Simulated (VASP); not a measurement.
# MoS2 (R3m) in VASP: further runs

MoS2 is run at these levels: PBE; tasks: single point.

Everything below comes from runs of VASP 6.6.1. Logs are shortened: lines on timing, memory, paths and dates and some standing lists are left out, and cuts for length are marked.

**1. The cell of the first run**

The structure is trigonal, space group R3m (No. 160). Conventional cell: a = 3.098 Å, b = 3.098 Å, c = 17.995 Å, α = 90.00°, β = 90.00°, γ = 120.00°. Within 3.1 Å of Mo (site symmetry 3m) lie 6 S at 2.32 Å and 6 Mo at 3.10 Å. S (site symmetry 3m) has 3 Mo at 2.32 Å and 7 S at 2.94 to 3.10 Å within 3.1 Å. S (site symmetry 3m) has 3 Mo at 2.32 Å and 7 S at 2.94 to 3.10 Å within 3.1 Å.

**2. Single point, PBE (16.62 Å³/atom)**

INCAR reads:

```
  PREC = Accurate
  ENCUT = 520
  EDIFF = 1E-6
  ISMEAR = -1
  SIGMA = 0.05
  LREAL = False
  LASPH = True
  NELM = 80
  ALGO = Normal
  ISIF = 2
  LWAVE = False
  LCHARG = True
  GGA = PE
  LELF = True
  LVHAR = True
  NBANDS = 20
```

KPOINTS reads:

```
Automatic mesh
0
Gamma
  13 13 13
```

POSCAR reads:

```
MoS2
1.0
    1.5492157804      0.8944401478      5.9983290071
   -1.5492157804      0.8944401478      5.9983290071
    0.0000000000     -1.7888802957      5.9983290071
Mo S
1 2
Direct
    0.0000000000      0.0000000000      0.0000000000
    0.7484000000      0.7484000000      0.7484000000
    0.5849000000      0.5849000000      0.5849000000
```

Potentials or basis: VASP PAW PBE potentials, release 64 (Mo_sv, S).

Started as:

```
$ cat potpaw_PBE.64/Mo_sv/POTCAR potpaw_PBE.64/S/POTCAR > POTCAR
$ mpirun -np 1 vasp_std > vasp.out
```

OUTCAR:

```text
PREC = Accurate
   ENCUT = 520
   EDIFF = 1E-6
   ISMEAR = -1
   LREAL = False
   LASPH = True
   NELM = 80
   ISIF = 2
   GGA = PE

 ion  position               nearest neighbor table
   1  0.000  0.000  0.000-   2 2.32   2 2.32   2 2.32   3 2.32   3 2.32   3 2.32
   2  0.748  0.748  0.748-   1 2.32   1 2.32   1 2.32
   3  0.585  0.585  0.585-   1 2.32   1 2.32   1 2.32

  LATTYP: Found a trigonal (rhomboedric) cell.
 ALAT       =     6.2593964237
 COS(alpha) =     0.8774851014

  Lattice vectors:

 A1 = (   1.5492157804,   0.8944401478,   5.9983290071)
 A2 = (  -1.5492157804,   0.8944401478,   5.9983290071)
 A3 = (   0.0000000000,  -1.7888802957,   5.9983290071)

Analysis of symmetry for initial positions (statically):
=====================================================================
 Subroutine PRICEL returns:
 Original cell was already a primitive cell.

 Routine SETGRP: Setting up the symmetry group for a
 trigonal (rhombohedral) supercell.

 Subroutine GETGRP returns: Found  6 space group operations
 (whereof  6 operations were pure point group operations)
 out of a pool of 12 trial point group operations.

The static configuration has the point symmetry C_3v.

Analysis of symmetry for dynamics (positions and initial velocities):
=====================================================================
 Subroutine PRICEL returns:
 Original cell was already a primitive cell.

 Routine SETGRP: Setting up the symmetry group for a
 trigonal (rhombohedral) supercell.

 Subroutine GETGRP returns: Found  6 space group operations
 (whereof  6 operations were pure point group operations)
 out of a pool of 12 trial point group operations.

The dynamic configuration has the point symmetry C_3v.

 Subroutine INISYM returns: Found  6 space group operations
 (whereof  6 operations are pure point group operations),
 and found     1 'primitive' translations

----------------------------------------------------------------------------------------

                                     Primitive cell

  volume of cell :      49.8706

  direct lattice vectors                    reciprocal lattice vectors
     1.549215780  0.894440148  5.998329007     0.322743937  0.186336299  0.055571032
    -1.549215780  0.894440148  5.998329007    -0.322743937  0.186336299  0.055571032
[... 83 lines left out ...]
   LSORBIT =      F    spin-orbit coupling
   LASPH  =      T    aspherical Exc in radial PAW
   ENCUT  =  520.0 eV  38.22 Ry    6.18 a.u.  11.64 11.64 11.64*2*pi/ulx,y,z
   NELM   =     80;   NELMIN=  2; NELMDL= -5     # of ELM steps
   EDIFF  = 0.1E-05   stopping-criterion for ELM
   LREAL  =      F    real-space projection
   EDIFFG = 0.1E-04   stopping-criterion for IOM
   NSW    =      0    number of steps for IOM
   IBRION =     -1    ionic relax: 0-MD 1-quasi-New 2-CG
   NFREE  =      0    steps in history (QN), initial steepest desc. (CG)
   ISIF   =      2    stress and relaxation
   ISYM   =      2    0-nonsym 1-usesym 2-fastsym
   POTIM  = 0.5000    time-step for ionic-motion
   TEBEG  =    0.0;   TEEND  =   0.0 temperature during run
   PSTRESS=    0.0 pullay stress
   NELECT =      26.0000    total number of electrons
   NUPDOWN=      -1.0000    fix difference up-down
   EMIN   =  10.00;   EMAX   =-10.00  energy-range for DOS
   EFERMI =   0.00;   METHOD = LEGACY
   ISMEAR =    -1;   SIGMA  =   0.05  broadening in eV -4-tet -1-fermi 0-gaus
   EFERMI_NEDOS =   21; number of points for ismear=-14 and -15
   IALGO  =     38    algorithm
   IMIX   =      4    mixing-type and parameters
     AMIX     =   0.40;   BMIX     =  1.00
     AMIX_MAG =   1.60;   BMIX_MAG =  1.00
  volume/ion in A,a.u.               =      16.62       112.18
  Fermi-wavevector in a.u.,A,eV,Ry     =   1.317602  2.489907 23.620748  1.736076
  Thomas-Fermi vector in A             =   2.447632
   LORBIT       =      0    0 simple, 1 ext, 2 COOP (PROOUT), +10 PAW based schemes
   GGA     = PE    functional components
   LHFCALC =     F    Hartree Fock is set to
   AEXX    =    0.0000 exact exchange contribution
   IVDW    =     0    specifies the selected vdW correction
   LEPSILON=     F    determine dielectric tensor
   LRPA    =     F    only Hartree local field effects (RPA)
 non-spin polarized calculation
  energy-cutoff  :      520.00
  volume of cell :       49.87
 maximum number of plane-waves:      1360
   NGX = 23   NGY = 23   NGZ = 23

 number of electron      26.0000001 magnetization

 Free energy of the ion-electron system (eV)
  ---------------------------------------------------
  ext. energy  EPLUGINS =         0.00000000
  ---------------------------------------------------
  free energy    TOTEN  =       -21.42432062 eV

  energy without entropy =      -21.42431481  energy(sigma->0) =      -21.42431771

 E-fermi :   9.0119     XC(G=0): -11.1058

 val. band max:        8.7102332563   @ k =   0.4615   0.4615   0.4615
 cond. band min:       9.4649262875   @ k =  -0.3077   0.3077   0.0000
 fundamental gap:      0.7546930312
 Fermi energy:         9.0118793690

 k-point     1 :       0.0000    0.0000    0.0000
  band No.  band energies     occupation
      1     -53.0128      2.00000
      2     -27.2603      2.00000
      3     -26.9671      2.00000
      4     -26.9671      2.00000
      5      -7.1361      2.00000
      6      -5.0735      2.00000
[... 541 lines left out ...]
     19      16.6059      0.00000
     20      17.3157      0.00000

 [... further k-points ...]

------------------------ aborting loop because EDIFF is reached ----------------------------------------

  FORCE on cell =-STRESS in cart. coord.  units (eV):
  Direction    XX          YY          ZZ          XY          YZ          ZX
  --------------------------------------------------------------------------------------
  -------------------------------------------------------------------------------------
  Total        5.8123939      5.8123939      8.4211382     -0.0000000     -0.0000000      0.0000000
  in kB      186.7329201    186.7329201    270.5432158     -0.0000000     -0.0000000      0.0000000
  external PRESSURE =     214.6696853 kB  Pullay stress =       0.0000000 kB

 VOLUME and BASIS-vectors are now :
 -----------------------------------------------------------------------------
  energy-cutoff  :      520.00
  volume of cell :       49.87
      direct lattice vectors                 reciprocal lattice vectors
     1.549215780  0.894440148  5.998329007     0.322743937  0.186336299  0.055571032
    -1.549215780  0.894440148  5.998329007    -0.322743937  0.186336299  0.055571032
     0.000000000 -1.788880296  5.998329007     0.000000000 -0.372672598  0.055571032

 POSITION                                       TOTAL-FORCE (eV/Angst)
 -----------------------------------------------------------------------------------
      0.00000      0.00000      0.00000         0.000000      0.000000     -0.002861
      0.00000     -0.00000     13.46745         0.000000     -0.000000      2.534845
      0.00000     -0.00000     10.52527         0.000000      0.000000     -2.531984
 -----------------------------------------------------------------------------------
    total drift:                                0.000000      0.000000     -0.000037

  FREE ENERGIE OF THE ION-ELECTRON SYSTEM (eV)
  ---------------------------------------------------
  free  energy   TOTEN  =       -21.4243206171 eV

  energy  without entropy=      -21.4243148102  energy(sigma->0) =      -21.42431771
```

OSZICAR:

```text
N       E                     dE             d eps       ncg     rms          rms(c)
DAV:   1     0.186177068185E+03    0.18618E+03   -0.13579E+04  9264   0.124E+03
DAV:   2    -0.155809180358E+02   -0.20176E+03   -0.19632E+03 11248   0.322E+02
DAV:   3    -0.226452895675E+02   -0.70644E+01   -0.70015E+01 11452   0.567E+01
DAV:   4    -0.227226290412E+02   -0.77339E-01   -0.77297E-01 11368   0.631E+00
DAV:   5    -0.227237686946E+02   -0.11397E-02   -0.11396E-02 11636   0.745E-01    0.307E+01
DAV:   6    -0.216475313557E+02    0.10762E+01   -0.73683E+00  9996   0.178E+01    0.107E+01
DAV:   7    -0.215031442337E+02    0.14439E+00   -0.22995E+00  9572   0.939E+00    0.711E+00
DAV:   8    -0.214244205137E+02    0.78724E-01   -0.42749E-01 10328   0.423E+00    0.186E+00
DAV:   9    -0.214251675792E+02   -0.74707E-03   -0.16208E-02 10932   0.839E-01    0.724E-01
DAV:  10    -0.214242807985E+02    0.88678E-03   -0.55412E-03 10312   0.488E-01    0.997E-02
DAV:  11    -0.214243196873E+02   -0.38889E-04   -0.52216E-04 10672   0.164E-01    0.649E-02
DAV:  12    -0.214243104298E+02    0.92575E-05   -0.46344E-05 10776   0.470E-02    0.300E-02
DAV:  13    -0.214243207194E+02   -0.10290E-04   -0.13128E-05 10048   0.234E-02    0.406E-03
DAV:  14    -0.214243206171E+02    0.10234E-06   -0.85038E-07  7352   0.521E-03
   1 F= -.21424321E+02 E0= -.21424318E+02  d E =-.580689E-05
```

stdout:

```text
POSCAR found type information on POSCAR MoS
 POSCAR found :  2 types and       3 ions
 scaLAPACK will be used
 LDA part: xc-table for (Slater+PW92), standard interpolation
 POSCAR, INCAR and KPOINTS ok, starting setup
 FFT: planning ... GRIDC
 FFT: planning ... GRID_SOFT
 FFT: planning ... GRID
 WAVECAR not read
 entering main loop
```

Run time: 7.1 min. Hardware: 1 thread of AMD EPYC 9R45 (Zen 5), shared host; peak memory 0.42 GiB.

Results:

```
Free energy            : -21.4243 eV
Pressure               : 21.5 GPa
Largest force          : 2.535 eV/Å
Band gap on the k mesh : 0.75 eV (least direct gap 1.97 eV)
```

Forces on the atoms (eV/Å):
```
Mo   0.000  0.000 -0.003
S    0.000  0.000  2.535
S    0.000  0.000 -2.532
```

Caveat: the stress differs along the axes, from 19 to 27 GPa; forces of over 1 eV/Å act on the atoms, so gaps and moduli don't describe the material at rest. A k mesh can miss the band edges.

**3. Single point, PBE (17.33 Å³/atom)**

This run uses another cell than the first one, of 17.33 Å³/atom.

INCAR reads:

```
SYSTEM = MoS2
ALGO = Normal
EDIFF = 1E-6
ENCUT = 520
GGA = PE
ISIF = 2
ISMEAR = -1
LASPH = .TRUE.
LCHARG = .FALSE.
LREAL = .FALSE.
LWAVE = .FALSE.
NBANDS = 20
NELM = 100
PREC = Accurate
SIGMA = 0.05
```

KPOINTS reads:

```
k-points
0
G
  13 13 13
  0 0 0
```

POSCAR reads:

```
MoS2
1.0
    1.5708859406      0.9069514207      6.0822325872
   -1.5708859406      0.9069514207      6.0822325872
    0.0000000000     -1.8139028413      6.0822325872
Mo S
1 2
Direct
    0.0000000000      0.0000000000      0.0000000000
    0.7484000000      0.7484000000      0.7484000000
    0.5849000000      0.5849000000      0.5849000000
```

Potentials or basis: VASP PAW PBE potentials, release 64 (Mo_sv, S).

Started as:

```
$ cat potpaw_PBE.64/Mo_sv/POTCAR potpaw_PBE.64/S/POTCAR > POTCAR
$ mpirun -np 1 vasp_std > vasp.out
```

OUTCAR:

```text
SYSTEM = MoS2
   EDIFF = 1E-6
   ENCUT = 520
   GGA = PE
   ISIF = 2
   ISMEAR = -1
   LASPH = .TRUE.
   LREAL = .FALSE.
   NELM = 100
   PREC = Accurate

 ion  position               nearest neighbor table
   1  0.000  0.000  0.000-   2 2.35   2 2.35   2 2.35   3 2.35   3 2.35   3 2.35
   2  0.748  0.748  0.748-   1 2.35   1 2.35   1 2.35
   3  0.585  0.585  0.585-   1 2.35   1 2.35   1 2.35

  LATTYP: Found a trigonal (rhomboedric) cell.
 ALAT       =     6.3469517694
 COS(alpha) =     0.8774851014

  Lattice vectors:

[... 741 lines left out ...]

  FORCE on cell =-STRESS in cart. coord.  units (eV):
  Direction    XX          YY          ZZ          XY          YZ          ZX
  --------------------------------------------------------------------------------------
  -------------------------------------------------------------------------------------
  Total        3.3569902      3.3569902      5.7568755      0.0000000      0.0000000      0.0000000
  in kB      103.4469532    103.4469532    177.4003465      0.0000000      0.0000000      0.0000000
  external PRESSURE =     128.0980843 kB  Pullay stress =       0.0000000 kB

 VOLUME and BASIS-vectors are now :
 -----------------------------------------------------------------------------
  energy-cutoff  :      520.00
  volume of cell :       51.99
      direct lattice vectors                 reciprocal lattice vectors
     1.570885941  0.906951421  6.082232587     0.318291728  0.183765815  0.054804437
    -1.570885941  0.906951421  6.082232587    -0.318291728  0.183765815  0.054804437
     0.000000000 -1.813902841  6.082232587     0.000000000 -0.367531629  0.054804437

 POSITION                                       TOTAL-FORCE (eV/Angst)
 -----------------------------------------------------------------------------------
      0.00000      0.00000      0.00000         0.000000     -0.000000     -0.002698
      0.00000      0.00000     13.65583         0.000000      0.000000      1.662630
      0.00000      0.00000     10.67249         0.000000     -0.000000     -1.659932
 -----------------------------------------------------------------------------------
    total drift:                                0.000000      0.000000     -0.000072

  FREE ENERGIE OF THE ION-ELECTRON SYSTEM (eV)
  ---------------------------------------------------
  free  energy   TOTEN  =       -21.6502448914 eV

  energy  without entropy=      -21.6502391889  energy(sigma->0) =      -21.65024204
```

OSZICAR:

```text
N       E                     dE             d eps       ncg     rms          rms(c)
DAV:   1     0.186252302684E+03    0.18625E+03   -0.13522E+04  9248   0.123E+03
DAV:   2    -0.157870046759E+02   -0.20204E+03   -0.19662E+03 11380   0.320E+02
DAV:   3    -0.229442571595E+02   -0.71573E+01   -0.70981E+01 11428   0.568E+01
DAV:   4    -0.230238821941E+02   -0.79625E-01   -0.79587E-01 11412   0.639E+00
DAV:   5    -0.230250674405E+02   -0.11852E-02   -0.11852E-02 11444   0.762E-01    0.279E+01
DAV:   6    -0.219222185605E+02    0.11028E+01   -0.87020E+00  9860   0.187E+01    0.976E+00
DAV:   7    -0.217360860780E+02    0.18613E+00   -0.28088E+00  9496   0.101E+01    0.664E+00
DAV:   8    -0.216500663713E+02    0.86020E-01   -0.45310E-01 10404   0.427E+00    0.179E+00
DAV:   9    -0.216511209568E+02   -0.10546E-02   -0.16988E-02 10820   0.845E-01    0.652E-01
DAV:  10    -0.216502049708E+02    0.91599E-03   -0.62001E-03 10336   0.521E-01    0.974E-02
DAV:  11    -0.216502559786E+02   -0.51008E-04   -0.62087E-04 10816   0.177E-01    0.886E-02
DAV:  12    -0.216502330089E+02    0.22970E-04   -0.74119E-05 10924   0.546E-02    0.265E-02
DAV:  13    -0.216502448998E+02   -0.11891E-04   -0.15692E-05  9944   0.243E-02    0.434E-03
DAV:  14    -0.216502448914E+02    0.83151E-08   -0.74136E-07  7576   0.520E-03
   1 F= -.21650245E+02 E0= -.21650242E+02  d E =-.570256E-05
```

Wall time 7.2 min (1 thread of AMD EPYC 9R45 (Zen 5), shared host); peak memory 0.43 GiB.

What came out:

- Free energy: -21.6502 eV
- Pressure: 12.8 GPa
- Largest force: 1.663 eV/Å
- Band gap on the k mesh: 0.76 eV (least direct gap 1.86 eV)

Forces on the atoms (eV/Å):
```
Mo   0.000  0.000 -0.003
S    0.000  0.000  1.663
S    0.000  0.000 -1.660
```

Stress tensor (GPa, compression positive):
```
10.34  0.00  0.00
 0.00 10.34  0.00
 0.00  0.00 17.74
```

Levels at points of the mesh, in eV from the valence-band top:
| k point | band 9 | band 10 | band 11 | band 12 | band 13 | band 14 | band 15 | band 16 | band 17 | band 18 |
| --- | --- | --- | --- | --- | --- | --- | --- | --- | --- | --- |
| (0.00, 0.00, 0.00) | -3.95 | -2.72 | -2.72 | -1.35 | -1.22 | 1.93 | 1.93 | 2.49 | 2.49 | 5.36 |

Caveat: the stress differs along the axes, from 10 to 18 GPa; forces of over 1 eV/Å act on the atoms, so gaps and moduli don't describe the material at rest. A k mesh can miss the band edges.

**4. Single point, PBE (17.86 Å³/atom)**

This run uses another cell than the first one, of 17.86 Å³/atom.

INCAR reads:

```
SYSTEM = MoS2
ALGO = Normal
EDIFF = 1E-6
ENCUT = 520
GGA = PE
ISIF = 2
ISMEAR = -1
LASPH = .True.
LCHARG = .True.
LELF = .True.
LREAL = .False.
LVHAR = .True.
LWAVE = .False.
NBANDS = 20
NELM = 100
PREC = Accurate
SIGMA = 0.05
```

KPOINTS reads:

```
k-points
0
Gamma
  13 13 13
  0 0 0
```

POSCAR reads:

```
MoS2
1.0
    1.5867545494      0.9161131662      6.1436734385
   -1.5867545494      0.9161131662      6.1436734385
    0.0000000000     -1.8322263324      6.1436734385
Mo S
1 2
Direct
    0.0000000000      0.0000000000      0.0000000000
    0.7484000000      0.7484000000      0.7484000000
    0.5849000000      0.5849000000      0.5849000000
```

Started as:

```
$ cat potpaw_PBE.64/Mo_sv/POTCAR potpaw_PBE.64/S/POTCAR > POTCAR
$ mpirun -np 1 vasp_std > vasp.out
```

Wall time 7.3 min (1 thread of AMD EPYC 9R45 (Zen 5), shared host); peak memory 0.44 GiB.

The run converged. Its results:

- Free energy: -21.7505 eV
- Pressure: 7.4 GPa
- Largest force: 1.089 eV/Å
- Band gap on the k mesh: 0.76 eV (least direct gap 1.79 eV)

Forces in eV/Å, atoms in the order of the input:
```
Mo   0.000  0.000 -0.003
S    0.000  0.000  1.089
S    0.000  0.000 -1.086
```

Stress tensor (GPa, compression positive):
```
 5.15  0.00  0.00
 0.00  5.15  0.00
 0.00  0.00 11.87
```

Levels at points of the mesh, in eV from the valence-band top:
| k point | band 10 | band 11 | band 12 | band 13 | band 14 | band 15 | band 16 | band 17 |
| --- | --- | --- | --- | --- | --- | --- | --- | --- |
| (0.00, 0.00, 0.00) | -2.61 | -2.61 | -1.31 | -1.12 | 1.90 | 1.90 | 2.40 | 2.40 |

Caveat: the stress differs along the axes, from 5 to 12 GPa; forces of over 1 eV/Å act on the atoms, so gaps and moduli don't describe the material at rest.

(Continued in part 2 of 2.)
